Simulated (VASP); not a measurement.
Crystal: Be3Te2S.

```xyz
6
Lattice="3.9147 0.0000 0.0000 -1.9574 3.3903 0.0000 0.0000 0.0000 9.5194" Properties=species:S:1:pos:R:3 pbc="T T T"
Be    0.0000    0.0000    2.3718
Be    1.9574    1.1301    5.7073
Be    0.0000    2.2602    8.5683
Te    0.0000    0.0000    9.4730
Te    1.9574    1.1301    3.2624
S     0.0000    2.2602    6.3150
```

The cell was generated, and may not be a known phase.

```yaml
Program: VASP 6.6.1
Task: relaxation of cell and atoms
Functional: PBE
Potentials_or_basis: VASP PAW PBE potentials, release 64 (Be, Te, S)
Cutoff: 600 eV
k_mesh: 4 × 4 × 2
Occupations: gaussian, width 0.15 eV
Spin: no spin polarisation
```

At the start: pressure -2.8 GPa; volume 21.06 Å³/atom.

Q: Where does the relaxation end?

A: Over 6 steps the energy falls by 19.0 meV/atom and the volume is 20.11 Å³/atom (-4.5 %); space group P3m1 (No. 156, to 0.1 Å) before and after.

The path:
| step | energy change (eV) | largest force (eV/Å) | pressure (GPa) | volume (Å³) |
| --- | --- | --- | --- | --- |
| 1 | 0.0000 | 0.6206 | -2.84 | 126.34 |
| 2 | -0.0922 | 0.3740 | 0.42 | 119.64 |
| 3 | -0.0923 | 0.3619 | 0.59 | 119.33 |
| 4 | -0.1072 | 0.2072 | 0.31 | 119.84 |
| 5 | -0.1106 | 0.1544 | 0.13 | 120.22 |
| 6 | -0.1138 | 0.0744 | -0.15 | 120.63 |

Final structure:
```xyz
6
Lattice="3.8608 0.0000 0.0000 -1.9304 3.3436 0.0000 0.0000 0.0000 9.3449" Properties=species:S:1:pos:R:3 pbc="T T T"
Be   -1.9304    3.3436    2.3420
Be    1.9304    1.1145    5.6539
Be    0.0000    2.2291    8.3469
Te    0.0000    0.0000    9.2508
Te    1.9304    1.1145    3.2011
S     0.0000    2.2291    6.2485
```

Caveat: the k points lie up to 0.47 Å⁻¹ apart in the final cell; the relaxation stopped at a loose force limit of 0.08 eV/Å, so its end isn't a converged minimum.

The PBE cell relaxation behind this (6 atoms in its input) took 2.1 min of wall time on one MPI rank of Intel Xeon (Emerald Rapids). Command: `mpirun -np 1 vasp_std > vasp.out`. The host was shared with other jobs, which can slow a run.
